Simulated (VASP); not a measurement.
Set up this calculation in VASP 6.6.1, as the native input.

* Task: single point
* Functional: HSE06
* Potentials or basis: VASP PAW PBE potentials, release 64 (Hf_pv, O)
* Cutoff: 520 eV
* k mesh: 4 × 4 × 4
* Occupations: methfessel-paxton, width 0.001 eV
* Spin: no spin polarisation
* Dipole correction: no
* Grid for exact exchange (PRECFOCK): Normal
* Further INCAR settings: ALGO = Normal; EDIFF = 1e-06; NBANDS = 18
* Share of exact exchange: 0.25
* Screening parameter: 0.2079 1/Å

The system is HfO2.

```xyz
3
Lattice="0.0000 2.5292 2.5292 2.5292 0.0000 2.5292 2.5292 2.5292 0.0000" Properties=species:S:1:pos:R:3 pbc="T T T"
Hf    0.0000    0.0000    0.0000
O     1.2646    1.2646    1.2646
O     3.7938    3.7938    3.7938
```

One way to write it, as run:

POSCAR

```
HfO2
1.0
    0.0000000000      2.5291823190      2.5291823190
    2.5291823190      0.0000000000      2.5291823190
    2.5291823190      2.5291823190      0.0000000000
Hf O
1 2
Direct
    0.0000000000      0.0000000000      0.0000000000
    0.2500000000      0.2500000000      0.2500000000
    0.7500000000      0.7500000000      0.7500000000
```

INCAR.step1

```
PREC     = Accurate       # precision mode
ENCUT    = 520            # plane-wave cutoff, eV
EDIFF    = 1E-5           # SCF threshold, eV
ISMEAR   = 1              # smearing method
SIGMA    = 0.001          # smearing width, eV
LREAL    = False          # projectors in reciprocal space
LASPH    = True           # aspherical terms in the spheres
NELM     = 60             # most SCF steps
ALGO     = Normal         # electronic algorithm
ISIF     = 2              # what is computed and relaxed
LWAVE    = True           # write WAVECAR
LCHARG   = False          # write CHGCAR
GGA      = PE             # functional
NBANDS   = 18             # bands
```

INCAR.step2

```
PREC     = Accurate       # precision mode
ENCUT    = 520            # plane-wave cutoff, eV
EDIFF    = 1E-6           # SCF threshold, eV
ISMEAR   = 1              # smearing method
SIGMA    = 0.001          # smearing width, eV
LREAL    = False          # projectors in reciprocal space
LASPH    = True           # aspherical terms in the spheres
NELM     = 60             # most SCF steps
ALGO     = Normal         # electronic algorithm
ISIF     = 2              # what is computed and relaxed
LWAVE    = False          # write WAVECAR
LCHARG   = False          # write CHGCAR
GGA      = PE             # functional
LHFCALC  = True           # exact exchange
HFSCREEN = 0.2079         # screening, 1/A
PRECFOCK = Normal       
ISTART   = 1            
NBANDS   = 18             # bands
```

KPOINTS

```
Automatic mesh
0
Gamma
  4 4 4
```

Potentials or basis: VASP PAW PBE potentials, release 64 (Hf_pv, O).

Launch:

```bash
$ cat potpaw_PBE.64/Hf_pv/POTCAR potpaw_PBE.64/O/POTCAR > POTCAR
$ cp INCAR.step1 INCAR
$ mpirun -np 1 vasp_std > vasp.out
$ cp INCAR.step2 INCAR
$ mpirun -np 1 vasp_std > vasp.out
```

Results of the run:

| Property | Result |
| --- | --- |
| Pressure | -5.3 GPa |
| Band gap on the k mesh | 5.36 eV |

Caveat: the k points lie up to 0.54 Å⁻¹ apart; the PAW data sets were made with another functional, which shifts forces and pressure a little; spin-orbit coupling is left out, which moves the levels of the heavy elements.

Run time: 6.5 min on 1 thread of Intel(R) Xeon(R) Platinum 8259CL CPU @ 2.50GHz (Skylake/Cascade Lake) (shared host), peak memory 0.26 GiB.
